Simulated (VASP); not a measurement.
# TaTe (Pm-3m) in VASP: further runs, part 2 of 2

VASP 6.6.1.

## (3) Relaxation of cell and atoms, BLYP+D3(BJ)

Contents of INCAR:

```
PREC = Accurate
ENCUT = 500
EDIFF = 1E-7
ISMEAR = -1
SIGMA = 0.05
LREAL = F
LASPH = T
NELM = 120
ALGO = Normal
ISIF = 3
LWAVE = F
LCHARG = F
GGA = B5
ALDAX = 1.0
AGGAX = 1.0
AGGAC = 1.0
ALDAC = 0.0
IVDW = 12
VDW_S6 = 1.0
VDW_S8 = 2.6996
VDW_A1 = 0.4298
VDW_A2 = 4.2359
IBRION = 2
NSW = 60
EDIFFG = -0.01
GGA_COMPAT = F
NELMIN = 4
```

Contents of KPOINTS:

```
regular mesh
0
Gamma
  7 7 7
```

Contents of POSCAR:

```
TaTe
1.0
    3.6169455900      0.0000000000      0.0000000000
    0.0000000000      3.6169455900      0.0000000000
    0.0000000000      0.0000000000      3.6169455900
Ta Te
1 1
Direct
    0.0000000000      0.0000000000      0.0000000000
    0.5000000000      0.5000000000      0.5000000000
```

Potentials or basis: VASP PAW PBE potentials, release 64 (Ta_pv, Te).

The run is started by

```console
> cat potpaw_PBE.64/Ta_pv/POTCAR potpaw_PBE.64/Te/POTCAR > POTCAR
> mpirun -np 1 vasp_std > vasp.out
```

OUTCAR:

```text
PREC = Accurate
   ENCUT = 500
   EDIFF = 1E-7
   ISMEAR = -1
   LREAL = F
   LASPH = T
   NELM = 120
   ISIF = 3
   GGA = B5
   IVDW = 12
   IBRION = 2
   NSW = 60
   EDIFFG = -0.01
   NELMIN = 4
 IVDW          = 12

 ion  position               nearest neighbor table
   1  0.000  0.000  0.000-   2 3.13   2 3.13   2 3.13   2 3.13   2 3.13   2 3.13   2 3.13   2 3.13

   2  0.500  0.500  0.500-   1 3.13   1 3.13   1 3.13   1 3.13   1 3.13   1 3.13   1 3.13   1 3.13

  LATTYP: Found a simple cubic cell.
 ALAT       =     3.6169455900

  Lattice vectors:

 A1 = (   3.6169455900,   0.0000000000,   0.0000000000)
 A2 = (   0.0000000000,   3.6169455900,   0.0000000000)
 A3 = (   0.0000000000,   0.0000000000,   3.6169455900)

Analysis of symmetry for initial positions (statically):
=====================================================================
 Subroutine PRICEL returns:
 Original cell was already a primitive cell.

 Routine SETGRP: Setting up the symmetry group for a
 simple cubic supercell.

 Subroutine GETGRP returns: Found 48 space group operations
 (whereof 48 operations were pure point group operations)
 out of a pool of 48 trial point group operations.

The static configuration has the point symmetry O_h .

Analysis of symmetry for dynamics (positions and initial velocities):
=====================================================================
 Subroutine PRICEL returns:
 Original cell was already a primitive cell.

 Routine SETGRP: Setting up the symmetry group for a
 simple cubic supercell.

 Subroutine GETGRP returns: Found 48 space group operations
 (whereof 48 operations were pure point group operations)
 out of a pool of 48 trial point group operations.

The dynamic configuration has the point symmetry O_h .

 Subroutine INISYM returns: Found 48 space group operations
 (whereof 48 operations are pure point group operations),
 and found     1 'primitive' translations

----------------------------------------------------------------------------------------

                                     Primitive cell

  volume of cell :      47.3180

[... 95 lines left out ...]
   NUPDOWN=      -1.0000    fix difference up-down
   EMIN   =  10.00;   EMAX   =-10.00  energy-range for DOS
   EFERMI =   0.00;   METHOD = LEGACY
   ISMEAR =    -1;   SIGMA  =   0.05  broadening in eV -4-tet -1-fermi 0-gaus
   EFERMI_NEDOS =   21; number of points for ismear=-14 and -15
   IALGO  =     38    algorithm
   IMIX   =      4    mixing-type and parameters
     AMIX     =   0.40;   BMIX     =  1.00
     AMIX_MAG =   1.60;   BMIX_MAG =  1.00
  volume/ion in A,a.u.               =      23.66       159.66
  Fermi-wavevector in a.u.,A,eV,Ry     =   1.163811  2.199284 18.428496  1.354456
  Thomas-Fermi vector in A             =   2.300356
   LORBIT       =      0    0 simple, 1 ext, 2 COOP (PROOUT), +10 PAW based schemes
   GGA     = B5    functional components
   LHFCALC =     F    Hartree Fock is set to
   AEXX    =    0.0000 exact exchange contribution
   IVDW    =    12    specifies the selected vdW correction
   LEPSILON=     F    determine dielectric tensor
   LRPA    =     F    only Hartree local field effects (RPA)
 conjugate gradient relaxation of ions
 non-spin polarized calculation
  energy-cutoff  :      500.00
  volume of cell :       47.32
 maximum number of plane-waves:      1225
 NGX is ok and might be reduce to    28
   NGX = 13   NGY = 13   NGZ = 13

--------------------------------------- Ionic step        1  -------------------------------------------

 number of electron      17.0000002 magnetization

 Free energy of the ion-electron system (eV)
  ---------------------------------------------------
  ext. energy  EPLUGINS =         0.00000000
  ---------------------------------------------------
  free energy    TOTEN  =       -11.80296584 eV

  energy without entropy =      -11.77964792  energy(sigma->0) =      -11.79130688

 E-fermi :   8.2989     XC(G=0): -10.4462

 val. band max:        8.2819472591   @ k =   0.4286   0.4286   0.1429
 cond. band min:       8.3127161660   @ k =   0.2857   0.1429   0.1429
 fundamental gap:      0.0307689068
 Fermi energy:         8.2989454540

 k-point     1 :       0.0000    0.0000    0.0000
  band No.  band energies     occupation
      1     -26.9136      2.00000
      2     -26.9136      2.00000
      3     -26.9136      2.00000
      4      -5.4648      2.00000
      5       6.1004      2.00000
      6       6.1004      2.00000
      7       6.6978      2.00000
      8       6.6978      2.00000
      9       6.6978      2.00000
     10       8.7956      0.00010
     11       9.2564      0.00000
     12       9.2565      0.00000
[... 522 lines left out ...]
--------------------------------------- Ionic step        7  -------------------------------------------

 number of electron      17.0000002 magnetization

 Free energy of the ion-electron system (eV)
  ---------------------------------------------------
  ext. energy  EPLUGINS =         0.00000000
  ---------------------------------------------------
  free energy    TOTEN  =       -11.79871372 eV

  energy without entropy =      -11.78323555  energy(sigma->0) =      -11.79097464

 E-fermi :  10.7252     XC(G=0): -11.3885

 val. band max:       10.7183131920   @ k =   0.2857   0.1429   0.1429
 cond. band min:      10.8025703738   @ k =   0.4286   0.4286   0.1429
 fundamental gap:      0.0842571818
 Fermi energy:        10.7251869051

 k-point     1 :       0.0000    0.0000    0.0000
  band No.  band energies     occupation
      1     -24.0922      2.00000
      2     -24.0922      2.00000
      3     -24.0922      2.00000
      4      -4.4344      2.00000
      5       7.7648      2.00000
      6       7.7648      2.00000
      7       9.1924      2.00000
      8       9.1924      2.00000
      9       9.1924      2.00000
     10      12.0306      0.00000
     11      12.0306      0.00000
     12      12.0306      0.00000
[... 316 lines left out ...]
  FREE ENERGIE OF THE ION-ELECTRON SYSTEM (eV)
  ---------------------------------------------------
  free  energy   TOTEN  =       -15.0508693703 eV

  energy  without entropy=      -15.0353911969  energy(sigma->0) =      -15.04313028

 reached required accuracy - stopping structural energy minimisation
```

It took 91 s on 1 thread of AMD EPYC 9R14 (Zen 4), shared host; peak memory 0.15 GiB.

What came out:

* Free energy: -15.0509 eV
* Relaxed volume: 19.40 Å³/atom
* Relaxed cell: a = 3.385 Å, b = 3.385 Å, c = 3.385 Å, α = 90.00°, β = 90.00°, γ = 90.00°
* Space group after relaxing (to 0.05 Å): Pm-3m (No. 221)
* Energy gained by relaxing: 300.6 meV/atom
* Ionic steps: 7
* Pressure after relaxing: 0.0 GPa
* Dispersion energy per atom: -1.626 eV

Step by step:
| step | energy change (eV) | largest force (eV/Å) | pressure (GPa) | volume (Å³) |
| --- | --- | --- | --- | --- |
| 1 | 0.0000 | 0.0000 | -18.61 | 47.32 |
| 2 | 0.5693 | 0.0000 | 58.54 | 30.88 |
| 3 | -0.5990 | 0.0000 | -1.59 | 39.22 |
| 4 | -0.6009 | 0.0000 | -0.47 | 38.92 |
| 5 | -0.6011 | 0.0000 | 0.13 | 38.77 |
| 6 | -0.6011 | 0.0000 | -0.18 | 38.85 |
| 7 | -0.6011 | 0.0000 | 0.00 | 38.80 |

Final structure:
```
Ta Te
1.0
     3.38541    0.00000    0.00000
     0.00000    3.38541    0.00000
     0.00000    0.00000    3.38541
Ta Te
1 1
Direct
  0.00000 0.00000 0.00000
  0.50000 0.50000 0.50000
```

Caveat: the volume moved by over 15 % at a fixed basis, so the end points are rough; the PAW data sets were made with another functional, which shifts forces and pressure a little; spin-orbit coupling is left out, which moves the levels of the heavy elements; pairwise dispersion overbinds metals, which lowers pressure and volume.
